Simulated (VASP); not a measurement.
# HC8 in VASP: relaxation of the atoms with PBE+D3(BJ)

Aim: the relaxation of the atoms of HC8 with PBE+D3(BJ).

All numbers are computed with VASP 6.6.1; they aren't measurements. Logs are shortened: lines on timing, memory, paths and dates and some standing lists are left out, and cuts for length are marked.

## 1. The cell of the first run

The cell holds a slab with vacuum, 9 atoms: a = 2.465 Å, b = 2.465 Å, c = 63.440 Å, α = 90.00°, β = 90.00°, γ = 120.00°.

## 2. Relaxation of the atoms, PBE+D3(BJ)

File INCAR:

```
ALGO = Normal
DIPOL = 0.5 0.5 0.525
EDIFF = 1E-7
EDIFFG = -0.03
ENCUT = 520
GGA = PE
GGA_COMPAT = F
IBRION = 2
IDIPOL = 3
ISIF = 2
ISMEAR = 0
IVDW = 12
KPAR = 4
LASPH = T
LCHARG = F
LDIPOL = T
LREAL = F
LWAVE = F
NELM = 120
NELMDL = -8
NELMIN = 4
NSW = 90
PREC = Accurate
SIGMA = 0.1
```

File KPOINTS:

```
k-points
0
Gamma
  12 12 1
```

File POSCAR:

```
HC8
1.0
    2.4652678563      0.0000000000      0.0000000000
   -1.2326339282      2.1349845907      0.0000000000
    0.0000000000      0.0000000000     63.4401690593
C H
8 1
Selective dynamics
Direct
    0.0000000000      0.0000000000      0.1339845105  F F F
    0.6666666667      0.3333333333      0.1339922216  F F F
    0.0000000000      0.0000000000      0.4574053886  F F F
    0.3333333333      0.6666666667      0.4573976776  F F F
    0.0000000000      0.0000000000      0.5110688442  T T T
    0.6666666667      0.3333333333      0.5110765553  T T T
    0.3333333333      0.6666666667      0.8344820112  T T T
    0.0000000000      0.0000000000      0.8344897223  T T T
    0.1666666667      0.3333333333      0.8471000291  T T T
```

Potentials or basis: VASP PAW PBE potentials, release 64 (C, H).

Launch:

```console
> cat potpaw_PBE.64/C/POTCAR potpaw_PBE.64/H/POTCAR > POTCAR
> mpirun -np 4 vasp_std > vasp.out
```

OUTCAR:

```text
EDIFF = 1E-7
   EDIFFG = -0.03
   ENCUT = 520
   GGA = PE
   IBRION = 2
   ISIF = 2
   ISMEAR = 0
   IVDW = 12
   LASPH = T
   LREAL = F
   NELM = 120
   NELMDL = -8
   NELMIN = 4
   NSW = 90
   PREC = Accurate
 IVDW          = 12

 ion  position               nearest neighbor table
   1  0.000  0.000  0.134-   2 1.42   2 1.42   2 1.42
   2  0.667  0.333  0.134-   1 1.42   1 1.42   1 1.42
   3  0.000  0.000  0.457-   4 1.42   4 1.42   4 1.42
   4  0.333  0.667  0.457-   3 1.42   3 1.42   3 1.42
   5  0.000  0.000  0.511-   6 1.42   6 1.42   6 1.42
   6  0.667  0.333  0.511-   5 1.42   5 1.42   5 1.42
   7  0.333  0.667  0.834-   9 1.07   8 1.42   8 1.42   8 1.42
   8  0.000  0.000  0.834-   9 1.07   7 1.42   7 1.42   7 1.42
   9  0.167  0.333  0.847-   8 1.07   7 1.07

  LATTYP: Found a hexagonal cell.
 ALAT       =     2.4652678563
 C/A-ratio  =    25.7335805913

  Lattice vectors:

 A1 = (   2.4652678563,   0.0000000000,   0.0000000000)
 A2 = (  -1.2326339282,   2.1349845907,   0.0000000000)
 A3 = (   0.0000000000,   0.0000000000,  63.4401690593)

Analysis of symmetry for initial positions (statically):
=====================================================================
 Subroutine PRICEL returns:
 Original cell was already a primitive cell.

 Routine SETGRP: Setting up the symmetry group for a
 hexagonal supercell.

 Subroutine GETGRP returns: Found  2 space group operations
 (whereof  2 operations were pure point group operations)
 out of a pool of 24 trial point group operations.

The static configuration has the point symmetry C_1h.

Analysis of symmetry for dynamics (positions and initial velocities):
=====================================================================
 Subroutine PRICEL returns:
 Original cell was already a primitive cell.

 Routine SETGRP: Setting up the symmetry group for a
 hexagonal supercell.

 Subroutine GETGRP returns: Found  2 space group operations
 (whereof  2 operations were pure point group operations)
 out of a pool of 24 trial point group operations.

The dynamic configuration has the point symmetry C_1h.

Analysis of constrained symmetry for selective dynamics:
=====================================================================
 Subroutine PRICEL returns:
 Original cell was already a primitive cell.

 Routine SETGRP: Setting up the symmetry group for a
 hexagonal supercell.

 Subroutine GETGRP returns: Found  2 space group operations
 (whereof  2 operations were pure point group operations)
 out of a pool of 24 trial point group operations.

The constrained configuration has the point symmetry C_1h.

 Subroutine INISYM returns: Found  2 space group operations
 (whereof  2 operations are pure point group operations),
 and found     1 'primitive' translations

----------------------------------------------------------------------------------------

                                     Primitive cell

  volume of cell :     333.9052

  direct lattice vectors                    reciprocal lattice vectors
     2.465267856  0.000000000  0.000000000     0.405635435  0.234193728  0.000000000
    -1.232633928  2.134984591  0.000000000     0.000000000  0.468387456  0.000000000
     0.000000000  0.000000000 63.440169059     0.000000000  0.000000000  0.015762884

  length of vectors
     2.465267856  2.465267856 63.440169059     0.468387456  0.468387456  0.015762884

  position of ions in fractional coordinates (direct lattice)
     0.000000000  0.000000000  0.133984510
     0.666666667  0.333333333  0.133992222
     0.000000000  0.000000000  0.457405389
     0.333333333  0.666666667  0.457397678
     0.000000000  0.000000000  0.511068844
     0.666666667  0.333333333  0.511076555
     0.333333333  0.666666667  0.834482011
     0.000000000  0.000000000  0.834489722
     0.166666667  0.333333333  0.847100029

  ion indices of the primitive-cell ions
   primitive index   ion index
                 1           1
                 2           2
                 3           3
                 4           4
                 5           5
                 6           6
                 7           7
                 8           8
                 9           9

----------------------------------------------------------------------------------------

 KPOINTS: k-points

Automatic generation of k-mesh.
 Grid dimensions read from file:
 generate k-points for:   12   12    1

 Generating k-lattice:

  Cartesian coordinates                     Fractional coordinates (reciprocal lattice)
     0.033802953  0.019516144  0.000000000     0.083333333  0.000000000  0.000000000
     0.000000000  0.039032288  0.000000000     0.000000000  0.083333333  0.000000000
     0.000000000  0.000000000  0.015762884     0.000000000  0.000000000  1.000000000

  Length of vectors
     0.039032288  0.039032288  0.015762884

  Shift w.r.t. Gamma in fractional coordinates (k-lattice)
     0.000000000  0.000000000  0.000000000

 Subroutine IBZKPT returns following result:
 ===========================================

 Found     43 irreducible k-points:

 Following reciprocal coordinates:
            Coordinates               Weight
  0.000000  0.000000  0.000000      1.000000
  0.083333  0.000000  0.000000      4.000000
  0.000000  0.083333  0.000000      2.000000
  0.166667 -0.000000  0.000000      4.000000
  0.000000  0.166667  0.000000      2.000000
  0.250000  0.000000  0.000000      4.000000
[... 16 lines left out ...]
 -0.083333  0.416667  0.000000      4.000000
 -0.416667  0.333333  0.000000      4.000000
 [... further k-points ...]
   k-points           NKPTS =     43   k-points in BZ     NKDIM =     43   number of bands    NBANDS=     21
   number of dos      NEDOS =    301   number of ions     NIONS =      9
   total plane-waves  NPLWV = 155520
   dimension x,y,z NGX =    18 NGY =   18 NGZ =  480
   dimension x,y,z NGXF=    36 NGYF=   36 NGZF=  960
   ions per type =               8   1
   NGX,Y,Z   is equivalent  to a cutoff of  12.14, 12.14, 12.58 a.u.
   NGXF,Y,Z  is equivalent  to a cutoff of  24.28, 24.28, 25.16 a.u.
 SYSTEM =  unknown system
   PREC   = accura    normal or accurate (medium, high low for compatibility)
   ISTART =      0    job   : 0-new  1-cont  2-samecut
   ICHARG =      2    charge: 1-file 2-atom 10-const
   ISPIN  =      1    spin polarized calculation?
   LNONCOLLINEAR =      F non collinear calculations
   LSORBIT =      F    spin-orbit coupling
   LASPH  =      T    aspherical Exc in radial PAW
   ENCUT  =  520.0 eV  38.22 Ry    6.18 a.u.   4.58  4.58117.96*2*pi/ulx,y,z
   NELM   =    120;   NELMIN=  4; NELMDL= -8     # of ELM steps
   EDIFF  = 0.1E-06   stopping-criterion for ELM
   LREAL  =      F    real-space projection
   EDIFFG = -.3E-01   stopping-criterion for IOM
   NSW    =     90    number of steps for IOM
   IBRION =      2    ionic relax: 0-MD 1-quasi-New 2-CG
   NFREE  =      1    steps in history (QN), initial steepest desc. (CG)
   ISIF   =      2    stress and relaxation
   ISYM   =      2    0-nonsym 1-usesym 2-fastsym
   POTIM  = 0.5000    time-step for ionic-motion
   TEBEG  =    0.0;   TEEND  =   0.0 temperature during run
   PSTRESS=    0.0 pullay stress
   NELECT =      33.0000    total number of electrons
   NUPDOWN=      -1.0000    fix difference up-down
   EMIN   =  10.00;   EMAX   =-10.00  energy-range for DOS
   EFERMI =   0.00;   METHOD = LEGACY
   ISMEAR =     0;   SIGMA  =   0.10  broadening in eV -4-tet -1-fermi 0-gaus
   EFERMI_NEDOS =   21; number of points for ismear=-14 and -15
   IALGO  =     38    algorithm
   IMIX   =      4    mixing-type and parameters
     AMIX     =   0.40;   BMIX     =  1.00
     AMIX_MAG =   1.60;   BMIX_MAG =  1.00
  volume/ion in A,a.u.               =      37.10       250.37
  Fermi-wavevector in a.u.,A,eV,Ry     =   0.756900  1.430333  7.794742  0.572897
  Thomas-Fermi vector in A             =   1.855125
   LORBIT       =      0    0 simple, 1 ext, 2 COOP (PROOUT), +10 PAW based schemes
   GGA     = PE    functional components
   LHFCALC =     F    Hartree Fock is set to
   AEXX    =    0.0000 exact exchange contribution
   IVDW    =    12    specifies the selected vdW correction
   LEPSILON=     F    determine dielectric tensor
   LRPA    =     F    only Hartree local field effects (RPA)
 conjugate gradient relaxation of ions
 non-spin polarized calculation
 Gauss-broadening in eV      SIGMA  =   0.10
  energy-cutoff  :      520.00
  volume of cell :      333.91
 maximum number of plane-waves:      9116
   NGX =  9   NGY =  9   NGZ =235

--------------------------------------- Ionic step        1  -------------------------------------------

 number of electron      32.9999989 magnetization

 Free energy of the ion-electron system (eV)
  ---------------------------------------------------
  ext. energy  EPLUGINS =         0.00000000
  ---------------------------------------------------
  free energy    TOTEN  =       -73.66825833 eV

  energy without entropy =      -73.66215984  energy(sigma->0) =      -73.66520908

------------------------ aborting loop because EDIFF is reached ----------------------------------------

 Edisp (eV)   -0.85825

 E8    (eV) :    -0.2572
[... 38 lines left out ...]
--------------------------------------- Ionic step        2  -------------------------------------------

 number of electron      32.9999990 magnetization

------------------------ aborting loop EDIFF was not reached (unconverged)  ----------------------------

 Edisp (eV)   -0.95673

 E8    (eV) :    -0.2844

  FORCE on cell =-STRESS in cart. coord.  units (eV):
  Direction    XX          YY          ZZ          XY          YZ          ZX
  --------------------------------------------------------------------------------------
  -------------------------------------------------------------------------------------
  Total     141.77969   129.48855  -123.59053    -0.00000     0.00254    -0.00000
  in kB     680.30147   621.32489  -593.02442    -0.00000     0.01220    -0.00000
  external pressure =      236.20 kB  Pullay stress =        0.00 kB
[... 71 lines left out ...]
  FREE ENERGIE OF THE ION-ELECTRON SYSTEM (eV)
  ---------------------------------------------------
  free  energy   TOTEN  =       -74.9087286414 eV

  energy  without entropy=      -74.9019848325  energy(sigma->0) =      -74.90535674

 dipolmoment           0.000000      0.000000      0.003929 electrons x Angstroem

[... ionic steps 4 to 9 ...]

--------------------------------------- Ionic step       10  -------------------------------------------

 number of electron      32.9999990 magnetization

------------------------ aborting loop because EDIFF is reached ----------------------------------------

 vacuum level on the upper side and lower side of the slab       (xc-potential included)        -0.143        -0.046

 Edisp (eV)   -0.85760

 E8    (eV) :    -0.2571

  FORCE on cell =-STRESS in cart. coord.  units (eV):
  Direction    XX          YY          ZZ          XY          YZ          ZX
  --------------------------------------------------------------------------------------
  -------------------------------------------------------------------------------------
  Total       2.03984     4.22219    -0.10138    -0.00000    -0.00111     0.00000
  in kB       9.78776    20.25934    -0.48645    -0.00000    -0.00534     0.00000
  external pressure =        9.85 kB  Pullay stress =        0.00 kB
[... 77 lines left out ...]
--------------------------------------- Ionic step       12  -------------------------------------------

 number of electron      32.9999990 magnetization

 dipolmoment           0.000000      0.000000     -0.010320 electrons x Angstroem

 Free energy of the ion-electron system (eV)
  ---------------------------------------------------
  ext. energy  EPLUGINS =         0.00000000
  ---------------------------------------------------
  free energy    TOTEN  =       -74.78750749 eV

  energy without entropy =      -74.78088145  energy(sigma->0) =      -74.78419447

 E-fermi :  -2.0654     XC(G=0):  -2.7407

 val. band max:       -2.0669209717   @ k =   0.3333   0.3333   0.0000
 cond. band min:      -2.0652344240   @ k =   0.3333   0.3333   0.0000
 fundamental gap:      0.0016865477
 Fermi energy:        -2.0654216742

 k-point     1 :       0.0000    0.0000    0.0000
  band No.  band energies     occupation
      1     -23.7474      2.00000
      2     -21.6515      2.00000
      3     -21.5948      2.00000
      4     -21.5172      2.00000
      5     -13.2408      2.00000
      6     -10.1232      2.00000
[... 565 lines left out ...]
     20       1.6571      0.00000
     21       1.8743      0.00000

 [... further k-points ...]

------------------------ aborting loop because EDIFF is reached ----------------------------------------

 vacuum level on the upper side and lower side of the slab       (xc-potential included)        -0.187         0.164

 Edisp (eV)   -0.85620

 E8    (eV) :    -0.2567

  FORCE on cell =-STRESS in cart. coord.  units (eV):
  Direction    XX          YY          ZZ          XY          YZ          ZX
  --------------------------------------------------------------------------------------
  -------------------------------------------------------------------------------------
  Total       2.49547     4.30701    -0.07008    -0.00000    -0.00128     0.00000
  in kB      11.97402    20.66631    -0.33629    -0.00000    -0.00612     0.00000
  external pressure =       10.77 kB  Pullay stress =        0.00 kB
[... 24 lines left out ...]
  FREE ENERGIE OF THE ION-ELECTRON SYSTEM (eV)
  ---------------------------------------------------
  free  energy   TOTEN  =       -75.6437092877 eV

  energy  without entropy=      -75.6370832497  energy(sigma->0) =      -75.64039627

 reached required accuracy - stopping structural energy minimisation

 vacuum level on the upper side and lower side of the slab         1.810         2.162
```

Run time: 48 min. Hardware: 4 MPI ranks of Intel Xeon Platinum 8488C (Sapphire Rapids), shared host; peak memory 0.6 GiB.

Results:

* Free energy: -75.6437 eV
* Energy gained by relaxing: 124.1 meV/atom
* Ionic steps: 12
* Band gap on the k mesh: zero (an odd number of electrons rules out a gap without spin polarisation)
* Dispersion energy per atom: -0.095 eV

The path:
| step | energy change (eV) | largest force on free atoms (eV/Å) | pressure (GPa) |
| --- | --- | --- | --- |
| 1 | 0.0000 | 7.9567 | 2.97 |
| 2 | 0.0935 | 7.3905 | 23.62 |
| 3 | -0.3822 | 7.2152 | 2.15 |
| 4 | -0.6898 | 4.6253 | 2.17 |
| 5 | -0.7220 | 3.2126 | 2.24 |
| 6 | -0.8748 | 5.8392 | 1.23 |
| 7 | -1.0544 | 1.4863 | 1.46 |
| 8 | -1.0738 | 2.2074 | 1.08 |
| 9 | -1.1065 | 0.7447 | 1.21 |
| 10 | -1.1131 | 0.5561 | 0.99 |
| 11 | -1.1172 | 0.0340 | 1.07 |
| 12 | -1.1172 | 0.0192 | 1.08 |

Final structure:
```yaml
crystal:
  lattice:
    - [2.46527, 0.00000, 0.00000]
    - [-1.23263, 2.13498, 0.00000]
    - [0.00000, 0.00000, 63.44017]
  atoms:
    - { symbol: C, position: [0.00000, 0.00000, 0.13398] }
    - { symbol: C, position: [0.66667, 0.33333, 0.13399] }
    - { symbol: C, position: [0.00000, 0.00000, 0.45741] }
    - { symbol: C, position: [0.33333, 0.66667, 0.45740] }
    - { symbol: C, position: [0.00000, 0.00000, 0.51106] }
    - { symbol: C, position: [0.66667, 0.33333, 0.51107] }
    - { symbol: C, position: [0.33574, 0.67148, 0.83247] }
    - { symbol: C, position: [0.99761, 0.99521, 0.83247] }
    - { symbol: H, position: [0.16665, 0.33331, 0.85114] }
```

Levels at points of the mesh, in eV from the Fermi level:
| k point | band 15 | band 16 | band 17 | band 18 | band 19 | band 20 |
| --- | --- | --- | --- | --- | --- | --- |
| (0.00, 0.00, 0.00) | -3.03 | -3.03 | -0.66 | 2.87 | 3.26 | 3.39 |
| (0.50, 0.00, 0.00) | -2.36 | -2.21 | -0.43 | 1.54 | 1.68 | 1.87 |
| (0.00, 0.50, 0.00) | -2.54 | -2.36 | -2.21 | 1.54 | 1.68 | 1.87 |

Caveat: an odd number of electrons without spin polarisation forces a metal; a magnetic or distorted state may lie lower.
